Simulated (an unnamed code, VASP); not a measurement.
**Two plane-wave programs on Ga**

The input INCAR:

```
  PREC = Accurate
  ENCUT = 520
  EDIFF = 1E-7
  ISMEAR = -1
  SIGMA = 0.05
  LREAL = F
  LASPH = T
  NELM = 60
  ALGO = Normal
  ISIF = 2
  LWAVE = F
  LCHARG = F
  GGA = PS
  NBANDS = 34
```

Contents of KPOINTS:

```
Automatic mesh
0
Gamma
  6 6 5
```

POSCAR

```
Ga
1.0
    2.1710400000     -3.6772800000      0.0000000000
    2.1710400000      3.6772800000      0.0000000000
    0.0000000000      0.0000000000      4.5240000000
Ga
4
Direct
    0.3451000000      0.6549000000      0.4190000000
    0.1549000000      0.8451000000      0.9190000000
    0.6549000000      0.3451000000      0.5810000000
    0.8451000000      0.1549000000      0.0810000000
```

The input input.yaml:

```yaml
crystal:
  lattice:
    - [2.17104, -3.67728, 0.0]
    - [2.17104, 3.67728, 0.0]
    - [0.0, 0.0, 4.524]
  atoms:
    - { symbol: Ga, position: [0.3451, 0.6549, 0.419] }
    - { symbol: Ga, position: [0.1549, 0.8451, 0.919] }
    - { symbol: Ga, position: [0.6549, 0.3451, 0.581] }
    - { symbol: Ga, position: [0.8451, 0.1549, 0.081] }
hamiltonian:
  xc: pbesol
  pseudopotentials: { kind: paw }
kpoints:
  mp_grid: { grid: [6, 6, 5] }
scf:
  occupations: { method: fermi_dirac, width: 0.05 }
output:
  forces: true
  stress: true
  eigenvalues: true
```

Alike in both runs: task single point; functional PBEsol; k mesh 6 × 6 × 5; occupations fermi-dirac, width 0.05 eV; no spin polarisation.

|  | VASP | unnamed code |
| --- | --- | --- |
| version | VASP 6.6.1 | unnamed code |
| potentials or method | VASP PAW PBE potentials, release 64 (Ga_d) | unnamed-code PAW |
| plane-wave cutoff (eV) | 520 | 420 |
| valence electrons in the cell | 52 | 52 |

|  | VASP | unnamed code | unnamed code less VASP |
| --- | --- | --- | --- |
| gap on the k mesh at the Fermi level (eV) | none | none | - |
| pressure (GPa) | 4.0 | 3.9 | -0.07 |
| traceless stress, the component that is largest in VASP (GPa) | 3.11 | 3.14 | +0.028 |
| rms of the force components (eV/Å) | 0.165 | 0.170 | +0.0045 |

VASP's potentials were made for PBE, not for PBEsol. Atom by atom the forces differ by 0.005 eV/Å (rms over components). A gap of «none» marks a metal or a gap that the smearing closes.

Time and hardware:

|  | VASP | unnamed code |
| --- | --- | --- |
| wall time | not given | 2.5 s |
| run on | 1 core | 2 threads |
| processor | Intel Xeon 6975P-C (Granite Rapids) | Arm Neoverse V1 |
| launch command | `mpirun -np 1 vasp_std > vasp.out` | `dft run input.yaml --threads 2 --pin off --max-ram 5632MiB --backend cpu --events-out ev --progress --plain --runs-dir out` |

Each run was timed once on a host shared with other jobs, which can slow it. A run may also have computed things that aren't shown. The unnamed code was a development build. These times show the scale of the cost.
